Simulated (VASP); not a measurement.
# BeSi in VASP: notebook

BeSi is run at these levels: PBE; tasks: single point.

All numbers are computed with VASP 6.6.1; they aren't measurements. Logs are shortened: lines on timing, memory, paths and dates and some standing lists are left out, and cuts for length are marked.

## (1) The cell of the first run

It takes space group P4/mmm (No. 123, tetragonal). The conventional cell has a = 2.618 Å, b = 2.618 Å, c = 3.432 Å, α = 90.00°, β = 90.00°, γ = 90.00°. Within 3.5 Å of Be (site symmetry 4/mmm) lie 8 Si at 2.52 Å and 6 Be at 2.62 to 3.43 Å. Within 3.5 Å of Si (site symmetry 4/mmm) lie 8 Be at 2.52 Å and 6 Si at 2.62 to 3.43 Å.

## (2) Single point, PBE

The input, INCAR:

```
PREC = Accurate ; ENCUT = 600
EDIFF = 1E-6 ; ISMEAR = 0
SIGMA = 0.1 ; LREAL = False
LASPH = True ; NELM = 120
ALGO = Normal ; ISIF = 2
LWAVE = False ; LCHARG = False
GGA = PE ; NBANDS = 10
GGA_COMPAT = False
```

The input, KPOINTS:

```
regular mesh
0
Gamma
  6 6 6
```

The input, POSCAR:

```
BeSi
1.0
    2.6180766987      0.0000000000      0.0000000000
    0.0000000000      2.6180766987      0.0000000000
    0.0000000000      0.0000000000      3.4315505301
Be Si
1 1
Direct
    0.5000000000      0.5000000000      0.5000000000
    0.0000000000      0.0000000000      0.0000000000
```

Potentials or basis: VASP PAW PBE potentials, release 64 (Be, Si).

Started as:

```console
$ cat potpaw_PBE.64/Be/POTCAR potpaw_PBE.64/Si/POTCAR > POTCAR
$ mpirun -np 1 vasp_std > vasp.out
```

OUTCAR:

```text
PREC = Accurate
   ENCUT = 600
   EDIFF = 1E-6
   ISMEAR = 0
   LREAL = False
   LASPH = True
   NELM = 120
   ISIF = 2
   GGA = PE

 ion  position               nearest neighbor table
   1  0.500  0.500  0.500-   2 2.52   2 2.52   2 2.52   2 2.52   2 2.52   2 2.52   2 2.52   2 2.52

   2  0.000  0.000  0.000-   1 2.52   1 2.52   1 2.52   1 2.52   1 2.52   1 2.52   1 2.52   1 2.52

  LATTYP: Found a simple tetragonal cell.
 ALAT       =     2.6180766987
 C/A-ratio  =     1.3107142857

  Lattice vectors:

 A1 = (   2.6180766987,   0.0000000000,   0.0000000000)
 A2 = (   0.0000000000,   2.6180766987,   0.0000000000)
 A3 = (   0.0000000000,   0.0000000000,   3.4315505301)

Analysis of symmetry for initial positions (statically):
=====================================================================
 Subroutine PRICEL returns:
 Original cell was already a primitive cell.

 Routine SETGRP: Setting up the symmetry group for a
 simple tetragonal supercell.

 Subroutine GETGRP returns: Found 16 space group operations
 (whereof 16 operations were pure point group operations)
 out of a pool of 16 trial point group operations.

The static configuration has the point symmetry D_4h.

Analysis of symmetry for dynamics (positions and initial velocities):
=====================================================================
 Subroutine PRICEL returns:
 Original cell was already a primitive cell.

 Routine SETGRP: Setting up the symmetry group for a
 simple tetragonal supercell.

 Subroutine GETGRP returns: Found 16 space group operations
 (whereof 16 operations were pure point group operations)
 out of a pool of 16 trial point group operations.

The dynamic configuration has the point symmetry D_4h.

 Subroutine INISYM returns: Found 16 space group operations
 (whereof 16 operations are pure point group operations),
 and found     1 'primitive' translations

----------------------------------------------------------------------------------------

                                     Primitive cell

  volume of cell :      23.5210

  direct lattice vectors                    reciprocal lattice vectors
     2.618076699  0.000000000  0.000000000     0.381959780  0.000000000  0.000000000
     0.000000000  2.618076699  0.000000000     0.000000000  0.381959780  0.000000000
     0.000000000  0.000000000  3.431550530     0.000000000  0.000000000  0.291413456

  length of vectors
     2.618076699  2.618076699  3.431550530     0.381959780  0.381959780  0.291413456

  position of ions in fractional coordinates (direct lattice)
     0.500000000  0.500000000  0.500000000
     0.000000000  0.000000000  0.000000000

  ion indices of the primitive-cell ions
   primitive index   ion index
                 1           1
                 2           2

----------------------------------------------------------------------------------------

 KPOINTS: regular mesh

Automatic generation of k-mesh.
 Grid dimensions read from file:
 generate k-points for:    6    6    6

 Generating k-lattice:

  Cartesian coordinates                     Fractional coordinates (reciprocal lattice)
     0.063659963  0.000000000  0.000000000     0.166666667  0.000000000  0.000000000
     0.000000000  0.063659963  0.000000000     0.000000000  0.166666667  0.000000000
     0.000000000  0.000000000  0.048568909     0.000000000  0.000000000  0.166666667

  Length of vectors
     0.063659963  0.063659963  0.048568909

  Shift w.r.t. Gamma in fractional coordinates (k-lattice)
     0.000000000  0.000000000  0.000000000

 Subroutine IBZKPT returns following result:
 ===========================================

 Found     40 irreducible k-points:

 Following reciprocal coordinates:
            Coordinates               Weight
  0.000000  0.000000  0.000000      1.000000
  0.166667  0.000000  0.000000      4.000000
  0.333333  0.000000  0.000000      4.000000
  0.500000  0.000000  0.000000      2.000000
  0.166667  0.166667  0.000000      4.000000
  0.333333  0.166667  0.000000      8.000000
[... 16 lines left out ...]
  0.333333  0.000000  0.333333      8.000000
  0.500000  0.000000  0.333333      4.000000
 [... further k-points ...]
   k-points           NKPTS =     40   k-points in BZ     NKDIM =     40   number of bands    NBANDS=     10
   number of dos      NEDOS =    301   number of ions     NIONS =      2
   total plane-waves  NPLWV =  16128
   dimension x,y,z NGX =    24 NGY =   24 NGZ =   28
   dimension x,y,z NGXF=    48 NGYF=   48 NGZF=   56
   ions per type =               1   1
   NGX,Y,Z   is equivalent  to a cutoff of  15.24, 15.24, 13.56 a.u.
   NGXF,Y,Z  is equivalent  to a cutoff of  30.48, 30.48, 27.13 a.u.
 SYSTEM =  unknown system
   PREC   = accura    normal or accurate (medium, high low for compatibility)
   ISTART =      0    job   : 0-new  1-cont  2-samecut
   ICHARG =      2    charge: 1-file 2-atom 10-const
   ISPIN  =      1    spin polarized calculation?
   LNONCOLLINEAR =      F non collinear calculations
   LSORBIT =      F    spin-orbit coupling
   LASPH  =      T    aspherical Exc in radial PAW
   ENCUT  =  600.0 eV  44.10 Ry    6.64 a.u.   5.23  5.23  6.85*2*pi/ulx,y,z
   NELM   =    120;   NELMIN=  2; NELMDL= -5     # of ELM steps
   EDIFF  = 0.1E-05   stopping-criterion for ELM
   LREAL  =      F    real-space projection
   EDIFFG = 0.1E-04   stopping-criterion for IOM
   NSW    =      0    number of steps for IOM
   IBRION =     -1    ionic relax: 0-MD 1-quasi-New 2-CG
   NFREE  =      0    steps in history (QN), initial steepest desc. (CG)
   ISIF   =      2    stress and relaxation
   ISYM   =      2    0-nonsym 1-usesym 2-fastsym
   POTIM  = 0.5000    time-step for ionic-motion
   TEBEG  =    0.0;   TEEND  =   0.0 temperature during run
   PSTRESS=    0.0 pullay stress
   NELECT =       6.0000    total number of electrons
   NUPDOWN=      -1.0000    fix difference up-down
   EMIN   =  10.00;   EMAX   =-10.00  energy-range for DOS
   EFERMI =   0.00;   METHOD = LEGACY
   ISMEAR =     0;   SIGMA  =   0.10  broadening in eV -4-tet -1-fermi 0-gaus
   EFERMI_NEDOS =   21; number of points for ismear=-14 and -15
   IALGO  =     38    algorithm
   IMIX   =      4    mixing-type and parameters
     AMIX     =   0.40;   BMIX     =  1.00
     AMIX_MAG =   1.60;   BMIX_MAG =  1.00
  volume/ion in A,a.u.               =      11.76        79.36
  Fermi-wavevector in a.u.,A,eV,Ry     =   1.038262  1.962030 14.666911  1.077988
  Thomas-Fermi vector in A             =   2.172738
   LORBIT       =      0    0 simple, 1 ext, 2 COOP (PROOUT), +10 PAW based schemes
   GGA     = PE    functional components
   LHFCALC =     F    Hartree Fock is set to
   AEXX    =    0.0000 exact exchange contribution
   IVDW    =     0    specifies the selected vdW correction
   LEPSILON=     F    determine dielectric tensor
   LRPA    =     F    only Hartree local field effects (RPA)
 non-spin polarized calculation
 Gauss-broadening in eV      SIGMA  =   0.10
  energy-cutoff  :      600.00
  volume of cell :       23.52
 maximum number of plane-waves:       805
 NGX is ok and might be reduce to    24

 number of electron       6.0000000 magnetization

 Free energy of the ion-electron system (eV)
  ---------------------------------------------------
  ext. energy  EPLUGINS =         0.00000000
  ---------------------------------------------------
  free energy    TOTEN  =        -8.34907509 eV

  energy without entropy =       -8.34629309  energy(sigma->0) =       -8.34768409

 E-fermi :   8.8011     XC(G=0): -10.7876

 val. band max:        8.6851572635   @ k =   0.5000   0.3333   0.0000
 cond. band min:       8.8736595188   @ k =   0.1667   0.1667   0.1667
 fundamental gap:      0.1885022554
 Fermi energy:         8.8011365958

 k-point     1 :       0.0000    0.0000    0.0000
  band No.  band energies     occupation
      1      -4.7795      2.00000
      2       5.5260      2.00000
      3       9.1248      0.00000
      4      13.2841      0.00000
      5      13.2841      0.00000
      6      15.0261      0.00000
      7      19.4425      0.00000
      8      22.6576      0.00000
      9      22.8595      0.00000
     10      22.8595      0.00000

 k-point     2 :       0.1667    0.0000    0.0000
  band No.  band energies     occupation
      1      -4.2263      2.00000
      2       6.0867      2.00000
      3       8.5234      1.99991
      4       9.9605      0.00000
      5      13.8043      0.00000
      6      17.4850      0.00000
      7      19.0650      0.00000
      8      20.1199      0.00000
      9      22.7019      0.00000
     10      22.9247      0.00000

 k-point     3 :       0.3333    0.0000    0.0000
  band No.  band energies     occupation
      1      -2.5956      2.00000
      2       4.1120      2.00000
      3       7.7656      2.00000
      4      11.0268      0.00000
      5      14.3872      0.00000
      6      15.3426      0.00000
      7      16.8736      0.00000
      8      19.2219      0.00000
      9      20.9084      0.00000
     10      25.7941      0.00000

 k-point     4 :       0.5000    0.0000    0.0000
  band No.  band energies     occupation
      1      -0.5368      2.00000
      2       1.0405      2.00000
      3      10.5040      0.00000
      4      10.5940      0.00000
      5      12.2832      0.00000
      6      14.9321      0.00000
      7      17.4891      0.00000
      8      18.2242      0.00000
      9      20.4657      0.00000
     10      23.6581      0.00000

 k-point     5 :       0.1667    0.1667    0.0000
  band No.  band energies     occupation
      1      -3.6731      2.00000
      2       6.6468      2.00000
      3       8.5618      1.99929
      4       9.3951      0.00000
      5      11.3257      0.00000
      6      18.6920      0.00000
      7      19.0251      0.00000
      8      20.7816      0.00000
      9      21.3864      0.00000
     10      22.5689      0.00000

 k-point     6 :       0.3333    0.1667    0.0000
  band No.  band energies     occupation
      1      -2.0414      2.00000
      2       4.5861      2.00000
      3       8.3231      2.00000
      4      10.8110      0.00000
      5      12.0708      0.00000
      6      14.8788      0.00000
      7      16.8477      0.00000
      8      17.4713      0.00000
      9      21.9309      0.00000
     10      23.7400      0.00000
[... 183 lines left out ...]
 k-point    21 :       0.0000    0.0000    0.3333
  band No.  band energies     occupation
      1      -3.7812      2.00000
      2       1.1216      2.00000
      3      14.5176      0.00000
      4      14.5176      0.00000
      5      15.8794      0.00000
      6      15.9969      0.00000
      7      18.1486      0.00000
      8      18.1486      0.00000
      9      19.5426      0.00000
     10      22.1869      0.00000

 k-point    22 :       0.1667    0.0000    0.3333
  band No.  band energies     occupation
      1      -3.2133      2.00000
      2       1.6196      2.00000
      3      10.0153      0.00000
      4      14.0961      0.00000
      5      15.0297      0.00000
      6      16.5437      0.00000
      7      18.1473      0.00000
      8      18.5986      0.00000
      9      22.0684      0.00000
     10      23.3327      0.00000

 k-point    23 :       0.3333    0.0000    0.3333
  band No.  band energies     occupation
      1      -1.5325      2.00000
      2       3.0039      2.00000
      3       5.3891      2.00000
      4       9.7607      0.00000
      5      16.5286      0.00000
      6      17.7936      0.00000
      7      19.5976      0.00000
      8      19.6362      0.00000
      9      21.3241      0.00000
     10      24.0268      0.00000

 k-point    24 :       0.5000    0.0000    0.3333
  band No.  band energies     occupation
      1       0.7654      2.00000
      2       1.7727      2.00000
      3       4.9853      2.00000
      4       7.0610      2.00000
      5      18.5908      0.00000
      6      18.9434      0.00000
      7      19.3499      0.00000
      8      19.5225      0.00000
      9      21.3589      0.00000
     10      23.3405      0.00000

 [... further k-points ...]

------------------------ aborting loop because EDIFF is reached ----------------------------------------

  FORCE on cell =-STRESS in cart. coord.  units (eV):
  Direction    XX          YY          ZZ          XY          YZ          ZX
  --------------------------------------------------------------------------------------
  -------------------------------------------------------------------------------------
  Total       -1.0273089     -1.0273089      0.6190221      0.0000000      0.0000000     -0.0000000
  in kB      -69.9771935    -69.9771935     42.1659237      0.0000000      0.0000000     -0.0000000
  external PRESSURE =     -32.5961544 kB  Pullay stress =       0.0000000 kB

 VOLUME and BASIS-vectors are now :
 -----------------------------------------------------------------------------
  energy-cutoff  :      600.00
  volume of cell :       23.52
      direct lattice vectors                 reciprocal lattice vectors
     2.618076699  0.000000000  0.000000000     0.381959780  0.000000000  0.000000000
     0.000000000  2.618076699  0.000000000     0.000000000  0.381959780  0.000000000
     0.000000000  0.000000000  3.431550530     0.000000000  0.000000000  0.291413456

 POSITION                                       TOTAL-FORCE (eV/Angst)
 -----------------------------------------------------------------------------------
      1.30904      1.30904      1.71578         0.000000      0.000000      0.000000
      0.00000      0.00000      0.00000         0.000000      0.000000      0.000000
 -----------------------------------------------------------------------------------
    total drift:                               -0.000000      0.000000      0.000000

  FREE ENERGIE OF THE ION-ELECTRON SYSTEM (eV)
  ---------------------------------------------------
  free  energy   TOTEN  =        -8.3490750893 eV

  energy  without entropy=       -8.3462930876  energy(sigma->0) =       -8.34768409
```

Wall time 7 s (1 thread of Intel Xeon (Emerald Rapids), shared host); peak memory 0.14 GiB.

What came out:

| Quantity | Value |
| --- | --- |
| Free energy | -8.3491 eV |
| Pressure | -3.3 GPa |
| Band gap on the k mesh | zero (bands 3 and 4 overlap by 9.80 eV) |

Stress tensor (GPa, compression positive):
```
-7.00  0.00  0.00
 0.00 -7.00  0.00
 0.00  0.00  4.22
```

Caveat: the k points lie up to 0.40 Å⁻¹ apart, too coarse for converged energies and pressures of a metal.

## (3) Single point, PBE

The input, INCAR:

```
PREC = Accurate
ENCUT = 600
EDIFF = 1E-6
ISMEAR = 0
SIGMA = 0.1
LREAL = False
LASPH = True
NELM = 120
ALGO = Normal
ISIF = 2
LWAVE = False
LCHARG = False
GGA = PE
NBANDS = 14
GGA_COMPAT = False
```

KPOINTS is that of step 2.

The input, POSCAR:

```
BeSi
1.0
    3.5613189861      0.0000000000      0.0000000000
    0.0000000000      3.5613189861      0.0000000000
    0.0000000000      0.0000000000      3.5257659391
Be Si
2 2
Direct
    0.0000000000      0.5000000000      0.4917911093
    0.5000000000      0.0000000000      0.5082088907
    0.0000000000      0.0000000000      0.0000000000
    0.5000000000      0.5000000000      0.0000000000
```

Potentials or basis: VASP PAW PBE potentials, release 64 (Be, Si).

Started as:

```console
$ cat potpaw_PBE.64/Be/POTCAR potpaw_PBE.64/Si/POTCAR > POTCAR
$ mpirun -np 1 vasp_std > vasp.out
```

It took 17 s on 1 thread of Intel Xeon 8481C, shared host; peak memory 0.16 GiB.

The run converged. Its results:

| Quantity | Value |
| --- | --- |
| Free energy | -16.8705 eV |
| Pressure | 0.0 GPa |
| Largest force | 0.026 eV/Å |
| Band gap on the k mesh | zero (bands 6 and 7 overlap by 4.03 eV) |

Forces in eV/Å, atoms in the order of the input:
```
Be   0.000  0.000  0.026
Be   0.000  0.000 -0.026
Si   0.000  0.000  0.000
Si   0.000  0.000  0.000
```

Stress tensor (GPa, compression positive):
```
-0.11  0.00  0.00
 0.00 -0.11  0.00
 0.00  0.00  0.36
```

Levels at points of the mesh, in eV from the Fermi level:
```csv
k point,band 4,band 5,band 6,band 7,band 8,band 9
"(0.00, 0.00, 0.00)",-4.18,-2.67,-0.67,-0.59,5.64,5.66
"(0.50, 0.00, 0.00)",-1.79,-1.46,-1.46,0.08,0.08,2.56
"(0.50, 0.50, 0.00)",-7.89,1.17,1.17,1.37,1.37,2.81
"(0.00, 0.00, 0.50)",-2.41,-0.79,-0.79,-0.57,-0.45,0.63
"(0.50, 0.00, 0.50)",-6.91,0.19,0.19,2.02,2.02,2.21
"(0.50, 0.50, 0.50)",-6.98,-5.68,-5.68,-2.62,-2.62,11.66
```

The gap in the log of VASP goes by the Fermi energy; the results here count the filled bands.